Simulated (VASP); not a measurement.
# PbS (zincblende type) (F-43m) in VASP: single point with PBE

Aim: the single point of PbS (zincblende type) with PBE.

Everything below comes from runs of VASP 6.6.1. Logs are shortened: lines on timing, memory, paths and dates and some standing lists are left out, and cuts for length are marked.

## Step 1: The cell of the first run

It takes space group F-43m (No. 216, cubic). The conventional cell has a = 6.513 Å, b = 6.513 Å, c = 6.513 Å, α = 90.00°, β = 90.00°, γ = 90.00°. Within 3.7 Å of Pb (site symmetry -43m) lie 4 S at 2.82 Å. Within 3.7 Å of S (site symmetry -43m) lie 4 Pb at 2.82 Å.

## Step 2: Single point, PBE (34.53 Å³/atom)

POSCAR reads:

```
PbS
1.0
    0.0000000000      3.2563691980      3.2563691980
    3.2563691980      0.0000000000      3.2563691980
    3.2563691980      3.2563691980      0.0000000000
Pb S
1 1
Direct
    0.0000000000      0.0000000000      0.0000000000
    0.2500000000      0.2500000000      0.2500000000
```

INCAR.step1 reads:

```
SYSTEM = PbS
ALGO = Normal
EDIFF = 1E-6
ENCUT = 520
GGA = PE
ISIF = 2
ISMEAR = -1
LASPH = .TRUE.
LCHARG = .TRUE.
LREAL = .FALSE.
LWAVE = .FALSE.
NBANDS = 17
NELM = 100
PREC = Accurate
SIGMA = 0.1
```

KPOINTS.step1 reads:

```
k-points
0
G
  11 11 11
  0 0 0
```

INCAR.step2 reads:

```
SYSTEM = PbS
ALGO = Normal
EDIFF = 1E-6
ENCUT = 520
GGA = PE
ICHARG = 11
ISIF = 2
ISMEAR = -5
LASPH = .TRUE.
LCHARG = .FALSE.
LORBIT = 11
LREAL = .FALSE.
LWAVE = .FALSE.
NBANDS = 17
NEDOS = 1001
NELM = 100
PREC = Accurate
SIGMA = 0.1
```

KPOINTS.step2 reads:

```
k-points
0
G
  17 17 17
  0 0 0
```

Potentials or basis: VASP PAW PBE potentials, release 64 (Pb_d, S).

Launch:

```bash
> cat potpaw_PBE.64/Pb_d/POTCAR potpaw_PBE.64/S/POTCAR > POTCAR
> cp INCAR.step1 INCAR
> cp KPOINTS.step1 KPOINTS
> mpirun -np 1 vasp_std > vasp.out
> cp INCAR.step2 INCAR
> cp KPOINTS.step2 KPOINTS
> mpirun -np 1 vasp_std > vasp.out
```

OUTCAR:

```text
SYSTEM = PbS
   EDIFF = 1E-6
   ENCUT = 520
   GGA = PE
   ICHARG = 11
   ISIF = 2
   ISMEAR = -5
   LASPH = .TRUE.
   LORBIT = 11
   LREAL = .FALSE.
   NELM = 100
   PREC = Accurate

 ion  position               nearest neighbor table
   1  0.000  0.000  0.000-   2 2.82   2 2.82   2 2.82   2 2.82
   2  0.250  0.250  0.250-   1 2.82   1 2.82   1 2.82   1 2.82

  LATTYP: Found a face centered cubic cell.
 ALAT       =     6.5127383960

  Lattice vectors:

 A1 = (   0.0000000000,   3.2563691980,   3.2563691980)
 A2 = (   3.2563691980,   0.0000000000,   3.2563691980)
 A3 = (   3.2563691980,   3.2563691980,   0.0000000000)

Analysis of symmetry for initial positions (statically):
=====================================================================
 Subroutine PRICEL returns:
 Original cell was already a primitive cell.

 Routine SETGRP: Setting up the symmetry group for a
 face centered cubic supercell.

 Subroutine GETGRP returns: Found 24 space group operations
 (whereof 24 operations were pure point group operations)
 out of a pool of 48 trial point group operations.

The static configuration has the point symmetry T_d .

Analysis of symmetry for dynamics (positions and initial velocities):
=====================================================================
 Subroutine PRICEL returns:
 Original cell was already a primitive cell.

 Routine SETGRP: Setting up the symmetry group for a
 face centered cubic supercell.

 Subroutine GETGRP returns: Found 24 space group operations
 (whereof 24 operations were pure point group operations)
 out of a pool of 48 trial point group operations.

The dynamic configuration has the point symmetry T_d .

 Subroutine INISYM returns: Found 24 space group operations
 (whereof 24 operations are pure point group operations),
 and found     1 'primitive' translations

----------------------------------------------------------------------------------------

                                     Primitive cell

  volume of cell :      69.0607

  direct lattice vectors                    reciprocal lattice vectors
     0.000000000  3.256369198  3.256369198    -0.153545243  0.153545243  0.153545243
     3.256369198  0.000000000  3.256369198     0.153545243 -0.153545243  0.153545243
     3.256369198  3.256369198  0.000000000     0.153545243  0.153545243 -0.153545243

  length of vectors
     4.605201484  4.605201484  4.605201484     0.265948162  0.265948162  0.265948162

  position of ions in fractional coordinates (direct lattice)
     0.000000000  0.000000000  0.000000000
     0.250000000  0.250000000  0.250000000

  ion indices of the primitive-cell ions
   primitive index   ion index
                 1           1
                 2           2

----------------------------------------------------------------------------------------

 KPOINTS: k-points

Automatic generation of k-mesh.
 Grid dimensions read from file:
 generate k-points for:   17   17   17

 Generating k-lattice:

  Cartesian coordinates                     Fractional coordinates (reciprocal lattice)
    -0.009032073  0.009032073  0.009032073     0.058823529  0.000000000  0.000000000
     0.009032073 -0.009032073  0.009032073     0.000000000  0.058823529  0.000000000
     0.009032073  0.009032073 -0.009032073     0.000000000  0.000000000  0.058823529

  Length of vectors
     0.015644010  0.015644010  0.015644010

  Shift w.r.t. Gamma in fractional coordinates (k-lattice)
     0.000000000  0.000000000  0.000000000

 TETIRR: Found    693 inequivalent tetrahedra from    29478

 Subroutine IBZKPT returns following result:
 ===========================================

 Found    165 irreducible k-points:

 Following reciprocal coordinates:
            Coordinates               Weight
  0.000000  0.000000  0.000000      1.000000
  0.058824  0.000000  0.000000      8.000000
  0.117647  0.000000  0.000000      8.000000
  0.176471  0.000000  0.000000      8.000000
  0.235294  0.000000  0.000000      8.000000
  0.294118  0.000000  0.000000      8.000000
[... 16 lines left out ...]
 -0.176471  0.058824  0.000000     24.000000
 -0.117647  0.058824  0.000000     24.000000
 [... further k-points ...]
   k-points           NKPTS =    165   k-points in BZ     NKDIM =    165   number of bands    NBANDS=     17
   number of dos      NEDOS =   1001   number of ions     NIONS =      2
   total plane-waves  NPLWV =  46656
   dimension x,y,z NGX =    36 NGY =   36 NGZ =   36
   dimension x,y,z NGXF=    72 NGYF=   72 NGZF=   72
   ions per type =               1   1
   NGX,Y,Z   is equivalent  to a cutoff of  13.00, 13.00, 13.00 a.u.
   NGXF,Y,Z  is equivalent  to a cutoff of  25.99, 25.99, 25.99 a.u.
 SYSTEM =  PbS
   PREC   = accura    normal or accurate (medium, high low for compatibility)
   ISTART =      0    job   : 0-new  1-cont  2-samecut
   ICHARG =     11    charge: 1-file 2-atom 10-const
   ISPIN  =      1    spin polarized calculation?
   LNONCOLLINEAR =      F non collinear calculations
   LSORBIT =      F    spin-orbit coupling
   LASPH  =      T    aspherical Exc in radial PAW
   ENCUT  =  520.0 eV  38.22 Ry    6.18 a.u.   8.56  8.56  8.56*2*pi/ulx,y,z
   NELM   =    100;   NELMIN=  2; NELMDL=  0     # of ELM steps
   EDIFF  = 0.1E-05   stopping-criterion for ELM
   LREAL  =      F    real-space projection
   EDIFFG = 0.1E-04   stopping-criterion for IOM
   NSW    =      0    number of steps for IOM
   IBRION =     -1    ionic relax: 0-MD 1-quasi-New 2-CG
   NFREE  =      0    steps in history (QN), initial steepest desc. (CG)
   ISIF   =      2    stress and relaxation
   ISYM   =      2    0-nonsym 1-usesym 2-fastsym
   POTIM  = 0.5000    time-step for ionic-motion
   TEBEG  =    0.0;   TEEND  =   0.0 temperature during run
   PSTRESS=    0.0 pullay stress
   NELECT =      20.0000    total number of electrons
   NUPDOWN=      -1.0000    fix difference up-down
   EMIN   =  10.00;   EMAX   =-10.00  energy-range for DOS
   EFERMI =   0.00;   METHOD = LEGACY
   ISMEAR =    -5;   SIGMA  =   0.10  broadening in eV -4-tet -1-fermi 0-gaus
   EFERMI_NEDOS =   21; number of points for ismear=-14 and -15
   IALGO  =     38    algorithm
   IMIX   =      4    mixing-type and parameters
     AMIX     =   0.40;   BMIX     =  1.00
     AMIX_MAG =   1.60;   BMIX_MAG =  1.00
  volume/ion in A,a.u.               =      34.53       233.02
  Fermi-wavevector in a.u.,A,eV,Ry     =   1.083115  2.046790 15.961510  1.173138
  Thomas-Fermi vector in A             =   2.219173
   LORBIT       =     11    0 simple, 1 ext, 2 COOP (PROOUT), +10 PAW based schemes
   GGA     = PE    functional components
   LHFCALC =     F    Hartree Fock is set to
   AEXX    =    0.0000 exact exchange contribution
   IVDW    =     0    specifies the selected vdW correction
   LEPSILON=     F    determine dielectric tensor
   LRPA    =     F    only Hartree local field effects (RPA)
 non-spin polarized calculation
 Fermi weights with tetrahedron method with Bloechl corrections
  energy-cutoff  :      520.00
  volume of cell :       69.06
 maximum number of plane-waves:      1880

 number of electron      20.0000003 magnetization

 Free energy of the ion-electron system (eV)
  ---------------------------------------------------
  ext. energy  EPLUGINS =         0.00000000
  ---------------------------------------------------
  free energy    TOTEN  =        -8.37698905 eV

  energy without entropy =       -8.37698905  energy(sigma->0) =       -8.37698905

 E-fermi :   3.2771     XC(G=0):  -8.0953

 val. band max:        3.2549918157   @ k =  -0.2941   0.4706   0.2353
 cond. band min:       3.9799754978   @ k =   0.4706   0.4706   0.0000
 fundamental gap:      0.7249836821
 Fermi energy:         3.2770648333

 k-point     1 :       0.0000    0.0000    0.0000
  band No.  band energies     occupation
      1     -13.4174      2.00000
      2     -13.4174      2.00000
      3     -13.4174      2.00000
      4     -13.3711      2.00000
      5     -13.3711      2.00000
      6      -9.6217      2.00000
[... 9 lines left out ...]
     16      11.8670      0.00000
     17      12.9270      0.00000

 k-point     2 :       0.0588    0.0000    0.0000
  band No.  band energies     occupation
      1     -13.4188      2.00000
      2     -13.4169      2.00000
      3     -13.4169      2.00000
      4     -13.3711      2.00000
      5     -13.3711      2.00000
      6      -9.6002      2.00000
[... 9 lines left out ...]
     16      11.6682      0.00000
     17      12.7646      0.00000

 k-point     3 :       0.1176    0.0000    0.0000
  band No.  band energies     occupation
      1     -13.4226      2.00000
      2     -13.4153      2.00000
      3     -13.4153      2.00000
      4     -13.3710      2.00000
      5     -13.3710      2.00000
      6      -9.5370      2.00000
[... 9 lines left out ...]
     16      11.3562      0.00000
     17      12.4690      0.00000

 k-point     4 :       0.1765    0.0000    0.0000
  band No.  band energies     occupation
      1     -13.4284      2.00000
      2     -13.4131      2.00000
      3     -13.4131      2.00000
      4     -13.3707      2.00000
      5     -13.3707      2.00000
      6      -9.4365      2.00000
[... 9 lines left out ...]
     16      11.1298      0.00000
     17      12.3034      0.00000
[... 343 lines left out ...]
      1     -13.4389      2.00000
      2     -13.4099      2.00000
      3     -13.4087      2.00000
      4     -13.3709      2.00000
      5     -13.3688      2.00000
      6      -9.2427      2.00000
[... 9 lines left out ...]
     16      11.2832      0.00000
     17      12.7724      0.00000

 k-point    23 :      -0.1765    0.0588    0.0000
  band No.  band energies     occupation
      1     -13.4320      2.00000
      2     -13.4124      2.00000
      3     -13.4109      2.00000
      4     -13.3714      2.00000
      5     -13.3696      2.00000
      6      -9.3785      2.00000
[... 9 lines left out ...]
     16      11.2065      0.00000
     17      12.5882      0.00000

 k-point    24 :      -0.1176    0.0588    0.0000
  band No.  band energies     occupation
      1     -13.4259      2.00000
      2     -13.4147      2.00000
      3     -13.4132      2.00000
      4     -13.3716      2.00000
      5     -13.3702      2.00000
      6      -9.4890      2.00000
[... 9 lines left out ...]
     16      11.3396      0.00000
     17      12.6994      0.00000

 [... further k-points ...]

------------------------ aborting loop because EDIFF is reached ----------------------------------------

  FORCE on cell =-STRESS in cart. coord.  units (eV):
  Direction    XX          YY          ZZ          XY          YZ          ZX
  --------------------------------------------------------------------------------------
  -------------------------------------------------------------------------------------
  Total        1.0414505      1.0414505      1.0414505      0.0000000      0.0000000      0.0000000
  in kB       24.1611899     24.1611899     24.1611899      0.0000000      0.0000000      0.0000000
  external PRESSURE =      24.1611899 kB  Pullay stress =       0.0000000 kB

 VOLUME and BASIS-vectors are now :
 -----------------------------------------------------------------------------
  energy-cutoff  :      520.00
  volume of cell :       69.06
      direct lattice vectors                 reciprocal lattice vectors
     0.000000000  3.256369198  3.256369198    -0.153545243  0.153545243  0.153545243
     3.256369198  0.000000000  3.256369198     0.153545243 -0.153545243  0.153545243
     3.256369198  3.256369198  0.000000000     0.153545243  0.153545243 -0.153545243

 POSITION                                       TOTAL-FORCE (eV/Angst)
 -----------------------------------------------------------------------------------
      0.00000      0.00000      0.00000         0.000000      0.000000      0.000000
      1.62818      1.62818      1.62818        -0.000000     -0.000000     -0.000000
 -----------------------------------------------------------------------------------
    total drift:                                0.000000      0.000000      0.000000

  FREE ENERGIE OF THE ION-ELECTRON SYSTEM (eV)
  ---------------------------------------------------
  free  energy   TOTEN  =        -8.3769890520 eV

  energy  without entropy=       -8.3769890520  energy(sigma->0) =       -8.37698905

 total charge

# of ion       s       p       d       tot
------------------------------------------
    1        1.491   0.546   9.833  11.870
    2        1.358   2.344   0.000   3.702
--------------------------------------------------
tot          2.849   2.890   9.833  15.572
```

It took 2.2 min on 1 thread of Intel Xeon Platinum 8488C (Sapphire Rapids), shared host; peak memory 0.32 GiB.

Results:

```yaml
Valence_electrons_inside_the_program's_atomic_spheres: Pb 11.87; S 3.70
```

Caveat: spin-orbit coupling is left out, which moves the levels of the heavy elements.
